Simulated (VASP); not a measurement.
# CoPdO2 (R-3m) in VASP: notebook

Runs on CoPdO2. Level: PBEsol. Tasks: single point.

Everything below comes from runs of VASP 6.6.1. Logs are shortened: lines on timing, memory, paths and dates and some standing lists are left out, and cuts for length are marked.

## Step 1: The cell of the first run

It takes space group R-3m (No. 166, trigonal). The conventional cell has a = 2.863 Å, b = 2.863 Å, c = 17.873 Å, α = 90.00°, β = 90.00°, γ = 120.00°. Co (site symmetry -3m) has 6 O at 1.92 Å within 2.5 Å. Pd (site symmetry -3m) has 2 O at 2.01 Å within 2.7 Å. Within 2.6 Å of O (site symmetry 3m) lie 3 Co at 1.92 Å and 1 Pd at 2.01 Å and 3 O at 2.55 Å.

## Step 2: Single point, PBEsol, collinear spin, ferromagnetic start

File INCAR:

```
PREC = Accurate
ENCUT = 520
EDIFF = 1E-7
ISMEAR = -1
SIGMA = 0.08
LREAL = False
LASPH = True
NELM = 150
ALGO = Normal
ISIF = 2
LWAVE = False
LCHARG = False
ISPIN = 2
MAGMOM = 0.3 0 0 0
LORBIT = 11
NUPDOWN = 0.3
LMAXMIX = 4
GGA = PS
NBANDS = 28
```

File KPOINTS:

```
regular mesh
0
Gamma
  12 12 12
```

File POSCAR:

```
CoPdO2
1.0
    1.4316899074      0.8265865534      5.9577715763
   -1.4316899074      0.8265865534      5.9577715763
    0.0000000000     -1.6531731068      5.9577715763
Co Pd O
1 1 2
Direct
    0.5000000000      0.5000000000      0.5000000000
    0.0000000000      0.0000000000      0.0000000000
    0.8875240000      0.8875240000      0.8875240000
    0.1124760000      0.1124760000      0.1124760000
```

Potentials or basis: VASP PAW PBE potentials, release 64 (Co, Pd, O).

Started as:

```
> cat potpaw_PBE.64/Co/POTCAR potpaw_PBE.64/Pd/POTCAR potpaw_PBE.64/O/POTCAR > POTCAR
> mpirun -np 1 vasp_std > vasp.out
```

OUTCAR:

```text
PREC = Accurate
   ENCUT = 520
   EDIFF = 1E-7
   ISMEAR = -1
   LREAL = False
   LASPH = True
   NELM = 150
   ISIF = 2
   ISPIN = 2
   LORBIT = 11
   NUPDOWN = 0.3
   GGA = PS

 ion  position               nearest neighbor table
   1  0.500  0.500  0.500-   4 1.92   3 1.92   4 1.92   4 1.92   3 1.92   3 1.92
   2  0.000  0.000  0.000-   3 2.01   4 2.01
   3  0.888  0.888  0.888-   1 1.92   1 1.92   1 1.92   2 2.01
   4  0.112  0.112  0.112-   1 1.92   1 1.92   1 1.92   2 2.01

  LATTYP: Found a trigonal (rhomboedric) cell.
 ALAT       =     6.1828814865
 COS(alpha) =     0.8927626487

  Lattice vectors:

 A1 = (   1.4316899074,   0.8265865534,   5.9577715763)
 A2 = (  -1.4316899074,   0.8265865534,   5.9577715763)
 A3 = (   0.0000000000,  -1.6531731068,   5.9577715763)

Analysis of symmetry for initial positions (statically):
=====================================================================
 Subroutine PRICEL returns:
 Original cell was already a primitive cell.

 Routine SETGRP: Setting up the symmetry group for a
 trigonal (rhombohedral) supercell.

 Subroutine GETGRP returns: Found 12 space group operations
 (whereof 12 operations were pure point group operations)
 out of a pool of 12 trial point group operations.

The static configuration has the point symmetry D_3d.

Analysis of symmetry for dynamics (positions and initial velocities):
=====================================================================
 Subroutine PRICEL returns:
 Original cell was already a primitive cell.

 Routine SETGRP: Setting up the symmetry group for a
 trigonal (rhombohedral) supercell.

 Subroutine GETGRP returns: Found 12 space group operations
 (whereof 12 operations were pure point group operations)
 out of a pool of 12 trial point group operations.

The dynamic configuration has the point symmetry D_3d.

Analysis of structural, dynamic, and magnetic symmetry:
=====================================================================
 Subroutine PRICEL returns:
 Original cell was already a primitive cell.

 Routine SETGRP: Setting up the symmetry group for a
 trigonal (rhombohedral) supercell.

 Subroutine GETGRP returns: Found 12 space group operations
 (whereof 12 operations were pure point group operations)
 out of a pool of 12 trial point group operations.

The overall configuration has the point symmetry D_3d.

[... 126 lines left out ...]
   LORBIT       =     11    0 simple, 1 ext, 2 COOP (PROOUT), +10 PAW based schemes
   GGA     = PS    functional components
   LHFCALC =     F    Hartree Fock is set to
   AEXX    =    0.0000 exact exchange contribution
   IVDW    =     0    specifies the selected vdW correction
   LEPSILON=     F    determine dielectric tensor
   LRPA    =     F    only Hartree local field effects (RPA)
 spin polarized calculation
  energy-cutoff  :      520.00
  volume of cell :       42.30
 maximum number of plane-waves:      1168
 NGX is ok and might be reduce to    48

 number of electron      30.9999999 magnetization       0.3000000

 Free energy of the ion-electron system (eV)
  ---------------------------------------------------
  ext. energy  EPLUGINS =         0.00000000
  ---------------------------------------------------
  free energy    TOTEN  =       -27.67410483 eV

  energy without entropy =      -27.63573146  energy(sigma->0) =      -27.65491814

 E-fermi :   7.0683     XC(G=0): -12.5780

 val. band max:        7.4588226618   @ k =  -0.3333   0.2500   0.2500
 cond. band min:       7.3748321259   @ k =   0.4167   0.3333  -0.0000
 fundamental gap:     -0.0839905359
 Fermi energy:         7.4733811767

 spin component 1

 k-point     1 :       0.0000    0.0000    0.0000
  band No.  band energies     occupation
      1     -13.4156      1.00000
      2     -11.5628      1.00000
      3      -1.1230      1.00000
      4       1.3175      1.00000
      5       1.3175      1.00000
      6       2.2951      1.00000
[... 709 lines left out ...]
     26      23.3078      0.00000
     27      24.9329      0.00000

 [... further k-points ...]

 spin component 2

 k-point     1 :       0.0000    0.0000    0.0000
  band No.  band energies     occupation
      1     -13.3969      1.00000
      2     -11.5428      1.00000
      3      -1.0809      1.00000
      4       1.3683      1.00000
      5       1.3683      1.00000
      6       2.4033      1.00000
[... 709 lines left out ...]
     26      23.3336      0.00000
     27      24.9623      0.00000

 [... further k-points ...]

 [bands above 27 left out]

------------------------ aborting loop because EDIFF is reached ----------------------------------------

  FORCE on cell =-STRESS in cart. coord.  units (eV):
  Direction    XX          YY          ZZ          XY          YZ          ZX
  --------------------------------------------------------------------------------------
  -------------------------------------------------------------------------------------
  Total       -2.5163010     -2.5163010     -2.6982662      0.0000000     -0.0000000     -0.0000000
  in kB      -95.3017263    -95.3017262   -102.1934312      0.0000000     -0.0000000     -0.0000000
  external PRESSURE =     -97.5989612 kB  Pullay stress =       0.0000000 kB

 VOLUME and BASIS-vectors are now :
 -----------------------------------------------------------------------------
  energy-cutoff  :      520.00
  volume of cell :       42.30
      direct lattice vectors                 reciprocal lattice vectors
     1.431689907  0.826586553  5.957771576     0.349237637  0.201632444  0.055949331
    -1.431689907  0.826586553  5.957771576    -0.349237637  0.201632444  0.055949331
     0.000000000 -1.653173107  5.957771576     0.000000000 -0.403264887  0.055949331

 POSITION                                       TOTAL-FORCE (eV/Angst)
 -----------------------------------------------------------------------------------
      0.00000      0.00000      8.93666         0.000000      0.000000     -0.000000
      0.00000      0.00000      0.00000        -0.000000      0.000000      0.000000
      0.00000      0.00000     15.86300        -0.000000      0.000000     -0.238910
      0.00000      0.00000      2.01032        -0.000000     -0.000000      0.238910
 -----------------------------------------------------------------------------------
    total drift:                                0.000000      0.000000     -0.000000

  FREE ENERGIE OF THE ION-ELECTRON SYSTEM (eV)
  ---------------------------------------------------
  free  energy   TOTEN  =       -27.6741048254 eV

  energy  without entropy=      -27.6357314617  energy(sigma->0) =      -27.65491814

 total charge

# of ion       s       p       d       tot
------------------------------------------
    1        0.423   0.640   7.313   8.376
    2        0.457   0.448   8.437   9.342
    3        1.556   3.403   0.000   4.959
    4        1.556   3.403   0.000   4.959
--------------------------------------------------
tot          3.991   7.894  15.750  27.635

 magnetization (x)

# of ion       s       p       d       tot
------------------------------------------
    1        0.001   0.002   0.121   0.125
    2        0.007   0.003   0.141   0.151
    3        0.003   0.007   0.000   0.010
    4        0.003   0.007   0.000   0.010
--------------------------------------------------
tot          0.013   0.020   0.262   0.295
```

stdout:

```text
POSCAR found type information on POSCAR CoPdO
 POSCAR found :  3 types and       4 ions
 scaLAPACK will be used
 -----------------------------------------------------------------------------
|                                                                             |
|                                                                             |
|     You enforced a specific xc type in the INCAR file but a different       |
|     I HOPE YOU KNOW WHAT YOU ARE DOING!                                     |
|                                                                             |
 -----------------------------------------------------------------------------

 LDA part: xc-table for (Slater+PW92), standard interpolation
 POSCAR, INCAR and KPOINTS ok, starting setup
 FFT: planning ... GRIDC
 FFT: planning ... GRID_SOFT
 FFT: planning ... GRID
 WAVECAR not read
 entering main loop
```

Run time: 23 min. Hardware: 1 thread of Intel Xeon Platinum 8488C (Sapphire Rapids), shared host; peak memory 0.66 GiB.

Results:

* Free energy: -27.6741 eV
* Pressure: -9.8 GPa
* Largest force: 0.239 eV/Å
* Net moment: 0.30 μB per cell
* Site moments: Co +0.12; Pd +0.15; O +0.01 μB
* Valence electrons inside the program's atomic spheres: Co 8.38; Pd 9.34; O 4.96

Forces on the atoms (eV/Å):
```
Co   0.000  0.000  0.000
Pd   0.000  0.000  0.000
O    0.000  0.000 -0.239
O    0.000  0.000  0.239
```

Stress tensor (GPa, compression positive):
```
 -9.53   0.00   0.00
  0.00  -9.53   0.00
  0.00   0.00 -10.22
```

Caveat: the cell stands under tension; the PAW data sets were made with another functional, which shifts forces and pressure a little; the total moment is fixed, so each spin has its own Fermi level and the state may be an excited one.

## Step 3: Single point, PBEsol, collinear spin, ferromagnetic start

File INCAR:

```
PREC     = Accurate       # precision mode
ENCUT    = 520            # plane-wave cutoff, eV
EDIFF    = 1E-7           # SCF threshold, eV
ISMEAR   = -1             # smearing method
SIGMA    = 0.08           # smearing width, eV
LREAL    = False          # projectors in reciprocal space
LASPH    = True           # aspherical terms in the spheres
NELM     = 150            # most SCF steps
ALGO     = Normal         # electronic algorithm
ISIF     = 2              # what is computed and relaxed
LWAVE    = False          # write WAVECAR
LCHARG   = False          # write CHGCAR
ISPIN    = 2              # spin polarisation
MAGMOM   = 0.5 0 0 0      # initial moments
LORBIT   = 11             # projections on sites
NUPDOWN  = 0.5            # fixed moment
LMAXMIX  = 4              # l up to which the mixer works
GGA      = PS             # functional
NBANDS   = 28             # bands
```

File KPOINTS:

```
Automatic mesh
0
Gamma
  12 12 12
```

POSCAR is that of step 2.

Potentials or basis: VASP PAW PBE potentials, release 64 (Co, Pd, O).

Started as:

```
> cat potpaw_PBE.64/Co/POTCAR potpaw_PBE.64/Pd/POTCAR potpaw_PBE.64/O/POTCAR > POTCAR
> mpirun -np 1 vasp_std > vasp.out
```

OUTCAR:

```text
PREC = Accurate
   ENCUT = 520
   EDIFF = 1E-7
   ISMEAR = -1
   LREAL = False
   LASPH = True
   NELM = 150
   ISIF = 2
   ISPIN = 2
   LORBIT = 11
   NUPDOWN = 0.5
   GGA = PS

 ion  position               nearest neighbor table
   1  0.500  0.500  0.500-   4 1.92   3 1.92   4 1.92   4 1.92   3 1.92   3 1.92
   2  0.000  0.000  0.000-   3 2.01   4 2.01
   3  0.888  0.888  0.888-   1 1.92   1 1.92   1 1.92   2 2.01
   4  0.112  0.112  0.112-   1 1.92   1 1.92   1 1.92   2 2.01

  LATTYP: Found a trigonal (rhomboedric) cell.
 ALAT       =     6.1828814865
 COS(alpha) =     0.8927626487

  Lattice vectors:

 A1 = (   1.4316899074,   0.8265865534,   5.9577715763)
 A2 = (  -1.4316899074,   0.8265865534,   5.9577715763)
 A3 = (   0.0000000000,  -1.6531731068,   5.9577715763)

Analysis of symmetry for initial positions (statically):
[... 1642 lines left out ...]
     27      24.9698      0.00000

 [... further k-points ...]

 [bands above 27 left out]

------------------------ aborting loop because EDIFF is reached ----------------------------------------

  FORCE on cell =-STRESS in cart. coord.  units (eV):
  Direction    XX          YY          ZZ          XY          YZ          ZX
  --------------------------------------------------------------------------------------
  -------------------------------------------------------------------------------------
  Total       -2.4097085     -2.4097085     -2.3117410      0.0000000      0.0000000     -0.0000000
  in kB      -91.2646730    -91.2646730    -87.5542772      0.0000000      0.0000000     -0.0000000
  external PRESSURE =     -90.0278744 kB  Pullay stress =       0.0000000 kB

 VOLUME and BASIS-vectors are now :
 -----------------------------------------------------------------------------
  energy-cutoff  :      520.00
  volume of cell :       42.30
      direct lattice vectors                 reciprocal lattice vectors
     1.431689907  0.826586553  5.957771576     0.349237637  0.201632444  0.055949331
    -1.431689907  0.826586553  5.957771576    -0.349237637  0.201632444  0.055949331
     0.000000000 -1.653173107  5.957771576     0.000000000 -0.403264887  0.055949331

 POSITION                                       TOTAL-FORCE (eV/Angst)
 -----------------------------------------------------------------------------------
      0.00000      0.00000      8.93666        -0.000000     -0.000000     -0.000000
      0.00000      0.00000      0.00000         0.000000     -0.000000     -0.000000
      0.00000      0.00000     15.86300         0.000000      0.000000     -0.247284
      0.00000      0.00000      2.01032         0.000000      0.000000      0.247284
 -----------------------------------------------------------------------------------
    total drift:                                0.000000      0.000000     -0.000000

  FREE ENERGIE OF THE ION-ELECTRON SYSTEM (eV)
  ---------------------------------------------------
  free  energy   TOTEN  =       -27.6265180698 eV

  energy  without entropy=      -27.5720922849  energy(sigma->0) =      -27.59930518

 total charge

# of ion       s       p       d       tot
------------------------------------------
    1        0.423   0.640   7.309   8.373
    2        0.457   0.448   8.439   9.344
    3        1.557   3.402   0.000   4.959
    4        1.557   3.402   0.000   4.959
--------------------------------------------------
tot          3.994   7.892  15.749  27.635

 magnetization (x)

# of ion       s       p       d       tot
------------------------------------------
    1        0.002   0.004   0.234   0.241
    2        0.009   0.004   0.206   0.219
    3        0.004   0.012   0.000   0.017
    4        0.004   0.012   0.000   0.017
--------------------------------------------------
tot          0.019   0.033   0.440   0.493
```

OSZICAR:

```text
N       E                     dE             d eps       ncg     rms          rms(c)
DAV:   1     0.239456078697E+03    0.23946E+03   -0.14276E+04 21280   0.121E+03
DAV:   2    -0.142844101392E+02   -0.25374E+03   -0.22599E+03 22104   0.308E+02
[... 13 lines left out ...]
DAV:  16    -0.276265279407E+02    0.29023E-04   -0.40261E-05 31312   0.756E-02    0.638E-02
DAV:  17    -0.276265225806E+02    0.53601E-05   -0.28448E-06 29616   0.274E-02    0.393E-02
DAV:  18    -0.276265203236E+02    0.22569E-05   -0.12505E-06 31732   0.134E-02    0.236E-02
DAV:  19    -0.276265188113E+02    0.15123E-05   -0.61421E-07 29452   0.135E-02    0.142E-02
DAV:  20    -0.276265180902E+02    0.72112E-06   -0.68072E-07 31856   0.144E-02    0.403E-03
DAV:  21    -0.276265180698E+02    0.20440E-07   -0.15066E-07 14288   0.414E-03
   1 F= -.27626518E+02 E0= -.27599305E+02  d E =-.544258E-01  mag=     0.5000
```

Run time: 67 min. Hardware: 1 thread of Intel Xeon 8259CL, shared host; peak memory 0.67 GiB.

What came out:

```
Free energy                                           : -27.6265 eV
Pressure                                              : -9.0 GPa
Largest force                                         : 0.247 eV/Å
Net moment                                            : 0.50 μB per cell
Site moments                                          : Co +0.24; Pd +0.22; O +0.02 μB
Valence electrons inside the program's atomic spheres : Co 8.37; Pd 9.34; O 4.96
```

Forces on the atoms (eV/Å):
```
Co   0.000  0.000  0.000
Pd   0.000  0.000  0.000
O    0.000  0.000 -0.247
O    0.000  0.000  0.247
```

Stress tensor (GPa, compression positive):
```
-9.13  0.00  0.00
 0.00 -9.13  0.00
 0.00  0.00 -8.76
```

Caveat: the cell stands under tension; the PAW data sets were made with another functional, which shifts forces and pressure a little; the total moment is fixed, so each spin has its own Fermi level and the state may be an excited one; a cell with one magnetic atom can't hold antiferromagnetic order, which such compounds often take.
